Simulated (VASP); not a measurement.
# SiW (Fm-3m) in VASP: notebook

SiW is run at these levels: PBE; tasks: single point.

Program: VASP 6.6.1. These are calculated values, not measurements. Logs are shortened: lines on timing, memory, paths and dates and some standing lists are left out, and cuts for length are marked.

### Step 1. The cell of the first run

The structure is cubic, space group Fm-3m (No. 225). Conventional cell: a = 5.009 Å, b = 5.009 Å, c = 5.009 Å, α = 90.00°, β = 90.00°, γ = 90.00°. W (site symmetry m-3m) has 6 Si at 2.50 Å within 3.3 Å. Si (site symmetry m-3m) has 6 W at 2.50 Å within 3.3 Å.

### Step 2. Single point, PBE

INCAR

```
PREC     = Accurate       # precision mode
ENCUT    = 500            # plane-wave cutoff, eV
EDIFF    = 1E-6           # SCF threshold, eV
ISMEAR   = -1             # smearing method
SIGMA    = 0.05           # smearing width, eV
LREAL    = False          # projectors in reciprocal space
LASPH    = True           # aspherical terms in the spheres
NELM     = 120            # most SCF steps
ALGO     = Normal         # electronic algorithm
ISIF     = 2              # what is computed and relaxed
LWAVE    = False          # write WAVECAR
LCHARG   = True           # write CHGCAR
GGA      = PE             # functional
LELF     = True           # ELF
LVHAR    = True         
NBANDS   = 16             # bands
GGA_COMPAT= False
```

KPOINTS

```
regular mesh
0
Gamma
  14 14 14
```

POSCAR

```
SiW
1.0
    0.0000000000      2.5044030570      2.5044030570
    2.5044030570      0.0000000000      2.5044030570
    2.5044030570      2.5044030570      0.0000000000
W Si
1 1
Direct
    0.0000000000      0.0000000000      0.0000000000
    0.5000000000      0.5000000000      0.5000000000
```

Potentials or basis: VASP PAW PBE potentials, release 64 (W_sv, Si).

Run with:

```bash
$ cat potpaw_PBE.64/W_sv/POTCAR potpaw_PBE.64/Si/POTCAR > POTCAR
$ mpirun -np 1 vasp_std > vasp.out
```

OUTCAR:

```text
PREC = Accurate
   ENCUT = 500
   EDIFF = 1E-6
   ISMEAR = -1
   LREAL = False
   LASPH = True
   NELM = 120
   ISIF = 2
   GGA = PE

 ion  position               nearest neighbor table
   1  0.000  0.000  0.000-   2 2.50   2 2.50   2 2.50   2 2.50   2 2.50   2 2.50
   2  0.500  0.500  0.500-   1 2.50   1 2.50   1 2.50   1 2.50   1 2.50   1 2.50

  LATTYP: Found a face centered cubic cell.
 ALAT       =     5.0088061140

  Lattice vectors:

 A1 = (   0.0000000000,   2.5044030570,   2.5044030570)
 A2 = (   2.5044030570,   0.0000000000,   2.5044030570)
 A3 = (   2.5044030570,   2.5044030570,   0.0000000000)

Analysis of symmetry for initial positions (statically):
=====================================================================
 Subroutine PRICEL returns:
 Original cell was already a primitive cell.

 Routine SETGRP: Setting up the symmetry group for a
 face centered cubic supercell.

 Subroutine GETGRP returns: Found 48 space group operations
 (whereof 48 operations were pure point group operations)
 out of a pool of 48 trial point group operations.

The static configuration has the point symmetry O_h .

Analysis of symmetry for dynamics (positions and initial velocities):
=====================================================================
 Subroutine PRICEL returns:
 Original cell was already a primitive cell.

 Routine SETGRP: Setting up the symmetry group for a
 face centered cubic supercell.

 Subroutine GETGRP returns: Found 48 space group operations
 (whereof 48 operations were pure point group operations)
 out of a pool of 48 trial point group operations.

The dynamic configuration has the point symmetry O_h .

 Subroutine INISYM returns: Found 48 space group operations
 (whereof 48 operations are pure point group operations),
 and found     1 'primitive' translations

----------------------------------------------------------------------------------------

                                     Primitive cell

  volume of cell :      31.4154

  direct lattice vectors                    reciprocal lattice vectors
     0.000000000  2.504403057  2.504403057    -0.199648375  0.199648375  0.199648375
     2.504403057  0.000000000  2.504403057     0.199648375 -0.199648375  0.199648375
     2.504403057  2.504403057  0.000000000     0.199648375  0.199648375 -0.199648375

  length of vectors
     3.541760769  3.541760769  3.541760769     0.345801129  0.345801129  0.345801129

  position of ions in fractional coordinates (direct lattice)
     0.000000000  0.000000000  0.000000000
[... 72 lines left out ...]
   ISPIN  =      1    spin polarized calculation?
   LNONCOLLINEAR =      F non collinear calculations
   LSORBIT =      F    spin-orbit coupling
   LASPH  =      T    aspherical Exc in radial PAW
   ENCUT  =  500.0 eV  36.75 Ry    6.06 a.u.   6.46  6.46  6.46*2*pi/ulx,y,z
   NELM   =    120;   NELMIN=  2; NELMDL= -5     # of ELM steps
   EDIFF  = 0.1E-05   stopping-criterion for ELM
   LREAL  =      F    real-space projection
[... 7 lines left out ...]
   TEBEG  =    0.0;   TEEND  =   0.0 temperature during run
   PSTRESS=    0.0 pullay stress
   NELECT =      18.0000    total number of electrons
   NUPDOWN=      -1.0000    fix difference up-down
   EMIN   =  10.00;   EMAX   =-10.00  energy-range for DOS
   EFERMI =   0.00;   METHOD = LEGACY
   ISMEAR =    -1;   SIGMA  =   0.05  broadening in eV -4-tet -1-fermi 0-gaus
   EFERMI_NEDOS =   21; number of points for ismear=-14 and -15
   IALGO  =     38    algorithm
   IMIX   =      4    mixing-type and parameters
     AMIX     =   0.40;   BMIX     =  1.00
     AMIX_MAG =   1.60;   BMIX_MAG =  1.00
  volume/ion in A,a.u.               =      15.71       106.00
  Fermi-wavevector in a.u.,A,eV,Ry     =   1.359726  2.569510 25.155201  1.848855
  Thomas-Fermi vector in A             =   2.486449
   LORBIT       =      0    0 simple, 1 ext, 2 COOP (PROOUT), +10 PAW based schemes
   GGA     = PE    functional components
   LHFCALC =     F    Hartree Fock is set to
   AEXX    =    0.0000 exact exchange contribution
   IVDW    =     0    specifies the selected vdW correction
   LEPSILON=     F    determine dielectric tensor
   LRPA    =     F    only Hartree local field effects (RPA)
 non-spin polarized calculation
  energy-cutoff  :      500.00
  volume of cell :       31.42
 maximum number of plane-waves:       821
 NGX is ok and might be reduce to    28

 number of electron      17.9999999 magnetization

 Free energy of the ion-electron system (eV)
  ---------------------------------------------------
  ext. energy  EPLUGINS =         0.00000000
  ---------------------------------------------------
  free energy    TOTEN  =       -17.22441414 eV

  energy without entropy =      -17.20854075  energy(sigma->0) =      -17.21647744

 E-fermi :  10.2136     XC(G=0): -12.1997

 val. band max:       10.2018339306   @ k =  -0.4286   0.4286   0.1429
 cond. band min:      10.2144921204   @ k =  -0.2143   0.3571   0.1429
 fundamental gap:      0.0126581898
 Fermi energy:        10.2136054613

 k-point     1 :       0.0000    0.0000    0.0000
  band No.  band energies     occupation
      1     -64.1751      2.00000
      2     -28.3684      2.00000
      3     -28.3684      2.00000
      4     -28.3684      2.00000
      5      -1.9141      2.00000
      6       8.1472      2.00000
[... 433 lines left out ...]
      3     -28.3883      2.00000
      4     -28.3865      2.00000
      5      -0.4304      2.00000
      6       6.0290      2.00000
[... 8 lines left out ...]
     15      20.1761      0.00000
     16      20.8281      0.00000

 [... further k-points ...]

------------------------ aborting loop because EDIFF is reached ----------------------------------------

  FORCE on cell =-STRESS in cart. coord.  units (eV):
  Direction    XX          YY          ZZ          XY          YZ          ZX
  --------------------------------------------------------------------------------------
  -------------------------------------------------------------------------------------
  Total        0.3994578      0.3994578      0.3994578      0.0000000      0.0000000      0.0000000
  in kB       20.3722430     20.3722430     20.3722430      0.0000000      0.0000000      0.0000000
  external PRESSURE =      20.3722430 kB  Pullay stress =       0.0000000 kB

 VOLUME and BASIS-vectors are now :
 -----------------------------------------------------------------------------
  energy-cutoff  :      500.00
  volume of cell :       31.42
      direct lattice vectors                 reciprocal lattice vectors
     0.000000000  2.504403057  2.504403057    -0.199648375  0.199648375  0.199648375
     2.504403057  0.000000000  2.504403057     0.199648375 -0.199648375  0.199648375
     2.504403057  2.504403057  0.000000000     0.199648375  0.199648375 -0.199648375

 POSITION                                       TOTAL-FORCE (eV/Angst)
 -----------------------------------------------------------------------------------
      0.00000      0.00000      0.00000         0.000000      0.000000     -0.000000
      2.50440      2.50440      2.50440         0.000000     -0.000000      0.000000
 -----------------------------------------------------------------------------------
    total drift:                               -0.000000      0.000000      0.000000

  FREE ENERGIE OF THE ION-ELECTRON SYSTEM (eV)
  ---------------------------------------------------
  free  energy   TOTEN  =       -17.2244141361 eV

  energy  without entropy=      -17.2085407476  energy(sigma->0) =      -17.21647744
```

stdout:

```text
POSCAR found type information on POSCAR W Si
 POSCAR found :  2 types and       2 ions
 scaLAPACK will be used
 LDA part: xc-table for (Slater+PW92), standard interpolation
 POSCAR, INCAR and KPOINTS ok, starting setup
 FFT: planning ... GRIDC
 FFT: planning ... GRID_SOFT
 FFT: planning ... GRID
 WAVECAR not read
 entering main loop
```

Wall time 38 s (1 thread of Intel Xeon 8481C, shared host); peak memory 0.19 GiB.

What came out:

- Free energy: -17.2244 eV
- Pressure: 2.0 GPa
- Band gap on the k mesh: zero (bands 9 and 10 overlap by 2.36 eV)

Levels at points of the mesh, in eV from the Fermi level:
| k point | band 7 | band 8 | band 9 | band 10 | band 11 | band 12 |
| --- | --- | --- | --- | --- | --- | --- |
| (0.00, 0.00, 0.00) | -2.07 | -2.07 | -1.50 | -1.50 | 2.49 | 2.49 |
| (0.50, 0.00, 0.00) | -3.96 | -3.96 | 0.72 | 0.72 | 1.62 | 4.37 |
| (0.50, 0.50, 0.00) | -4.10 | -0.36 | -0.36 | -0.32 | 1.19 | 1.47 |

Caveat: spin-orbit coupling is left out, which moves the levels of the heavy elements.

(Part 1 of 2 ends here.)
